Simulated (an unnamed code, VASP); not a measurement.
**Two plane-wave programs on SnSe**

File INCAR:

```
SYSTEM = SnSe
ALGO     = Normal         ! electronic algorithm
EDIFF    = 1E-6           ! SCF threshold, eV
ENCUT    = 520            ! plane-wave cutoff, eV
GGA      = PE             ! functional
ISIF     = 2              ! what is computed and relaxed
ISMEAR   = 0              ! smearing method
LASPH    = .True.         ! aspherical terms in the spheres
LCHARG   = .False.        ! write CHGCAR
LREAL    = .False.        ! projectors in reciprocal space
LWAVE    = .False.        ! write WAVECAR
NBANDS   = 28             ! bands
NELM     = 60             ! most SCF steps
PREC     = Accurate       ! precision mode
SIGMA    = 0.02           ! smearing width, eV
```

Contents of KPOINTS:

```
k-points
0
Gamma
  8 8 6
  0 0 0
```

The input POSCAR:

```
SnSe
1.0
    3.0307985792      3.0307985792      0.0000000000
   -3.0307985792      3.0307985792      0.0000000000
    0.0000000000      0.0000000000      6.2434450732
Sn Se
2 2
Direct
    0.0000000000      0.0000000000      0.0000000000
    0.5000000000      0.5000000000      0.5000000000
    0.5000000000      0.5000000000      0.0000000000
    0.0000000000      0.0000000000      0.5000000000
```

Input for the unnamed code:

```yaml
crystal:
  lattice:
    - [3.0307985792, 3.0307985792, 0.0]
    - [-3.0307985792, 3.0307985792, 0.0]
    - [0.0, 0.0, 6.2434450732]
  atoms:
    - { symbol: Sn, position: [0.0, 0.0, 0.0] }
    - { symbol: Sn, position: [0.5, 0.5, 0.5] }
    - { symbol: Se, position: [0.5, 0.5, 0.0] }
    - { symbol: Se, position: [0.0, 0.0, 0.5] }
basis:
  ecutwfc: 420
kpoints:
  mp_grid: { grid: [8, 8, 6] }
hamiltonian:
  xc: pbe
scf:
  occupations: { method: gaussian, width: 0.02 }
output:
  forces: true
  stress: true
  eigenvalues: true
```

Change from the starting cell: strain along c alone, the other axes held, atoms relaxed: +3.0 %.

Alike in both runs: task single point; functional PBE; k mesh 8 × 8 × 6; occupations gaussian, width 0.02 eV; no spin polarisation.

|  | VASP | unnamed code |
| --- | --- | --- |
| version | VASP 6.6.1 | unnamed code |
| potentials or method | VASP PAW PBE potentials, release 64 (Sn_d, Se) | scalar-relativistic, plane waves, PAW |
| plane-wave cutoff (eV) | 520 | 420 |
| valence electrons in the cell | 40 | 60 |

The unnamed code gave:

- gap on the k mesh at the Fermi level (eV): 0.39
- least direct gap on the mesh (eV): 0.39
- pressure (GPa): -1.3
- traceless stress, the component that is largest in VASP (GPa): -1.77

Q: Estimate VASP's values.

A: gap on the k mesh at the Fermi level (eV): 0.39; least direct gap on the mesh (eV): 0.39; pressure (GPa): -1.3; traceless stress, the component that is largest in VASP (GPa): -1.78.

VASP's potentials hold 40 valence electrons a cell and the unnamed code's 60, so a difference there can come from the potentials and not from the codes.

Run times:

|  | unnamed code | VASP |
| --- | --- | --- |
| wall time | 31 s | not given |
| run on | 1 thread | 1 core |
| processor | AMD EPYC (Zen 3) | AMD EPYC 7R43 (Zen 3) |
| launch command | `dft run input.yaml --threads 1 --pin off --max-ram 2560MiB --backend cpu --events-out ev --progress --plain --runs-dir out` | `mpirun -np 1 vasp_std > vasp.out` |

Each time is that of a single run on a shared host, so it is rough. A time includes anything else that the run computed. The unnamed code was a development build.
